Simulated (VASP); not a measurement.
Input of a VASP 6.6.1 run:

INCAR

```
ALGO = Normal
EDIFF = 1E-6
ENCUT = 520
GGA = PS
GGA_COMPAT = F
ISIF = 2
ISMEAR = 1
LASPH = T
LCHARG = F
LREAL = Auto
LWAVE = F
NBANDS = 150
NELM = 120
PREC = Accurate
SIGMA = 0.1
```

Contents of KPOINTS:

```
k-points
0
Gamma
  3 3 3
```

Contents of POSCAR:

```
Ti14CuN16
1.0
   -4.2465873400      4.2465873400      4.2465873400
    4.2465873400     -4.2465873400      4.2465873400
    4.2465873400      4.2465873400     -4.2465873400
Cu Ti N
1 14 16
Direct
    0.0469901900      0.0944621400      0.0477340100
   -0.0049299400      0.2508346400      0.7522998700
    0.0078288600      0.5004108300      0.4929537200
    0.0037070800      0.7440782000      0.2466041500
    0.2399866400     -0.0066863700      0.7536699000
    0.2555088200      0.2507957300      0.4996508100
    0.2459179300      0.7440841300      0.0043321300
    0.4905429000     -0.0186027200      0.4912384900
    0.4989001500      0.2508093000      0.2560965400
    0.4922979400      0.5004357700      0.0085053100
    0.4978466300      0.7440889800      0.7407702500
    0.7530094400     -0.0067766300      0.2405955900
    0.7515141200      0.2507977800     -0.0043412500
    0.7552818200      0.5109004400      0.7559856600
    0.7401396700      0.7440716200      0.4985495500
   -0.0014133300     -0.0025327200      0.4992601900
   -0.0135321400      0.2507769700      0.2646990100
   -0.0064053000      0.4957761700     -0.0057415400
   -0.0037510900      0.7361646000      0.7402860800
    0.2505911500     -0.0056867200      0.2512631200
    0.2639685500      0.2507313900     -0.0128502600
    0.2474884700      0.4952635200      0.7481519500
    0.2506391800      0.7572701400      0.5070255100
    0.4985848200     -0.0025364600     -0.0007384500
    0.4996782100      0.2467912800      0.7474659900
    0.5018854800      0.4957899500      0.5025503800
    0.5063974500      0.7573431000      0.2513306900
    0.7434398700     -0.0056943100      0.7441087400
    0.7468104600      0.2468045700      0.5003548800
    0.7474939000      0.4952685800      0.2481691300
    0.7396380600      0.7362267700     -0.0030405500
```

Potentials or basis: VASP PAW PBE potentials, release 64 (Cu, Ti_sv, N).

Run with:

```console
$ cat potpaw_PBE.64/Cu/POTCAR potpaw_PBE.64/Ti_sv/POTCAR potpaw_PBE.64/N/POTCAR > POTCAR
$ mpirun -np 1 vasp_std > vasp.out
```

Question: Estimate the pressure.

Answer: -8.4 GPa.

Question: Predict the largest force.

Answer: 0.085 eV/Å.

Question: Estimate the band gap on the k mesh.

Answer: Zero (an odd number of electrons rules out a gap without spin polarisation).

Stress tensor (GPa, compression positive):
```
-7.80  0.00  0.18
 0.00 -9.62  0.00
 0.18  0.00 -7.81
```

Caveat: the PAW data sets were made with another functional, which shifts forces and pressure a little. With open d or f shells a metallic result of PBEsol can be an artefact of self-interaction; +U or a hybrid may open a gap.

Cost: the PBEsol single point behind this (31 atoms in its input) needed 76 min (wall time) on one MPI rank of Intel Xeon 8259CL. The host was shared, so the time is rough.
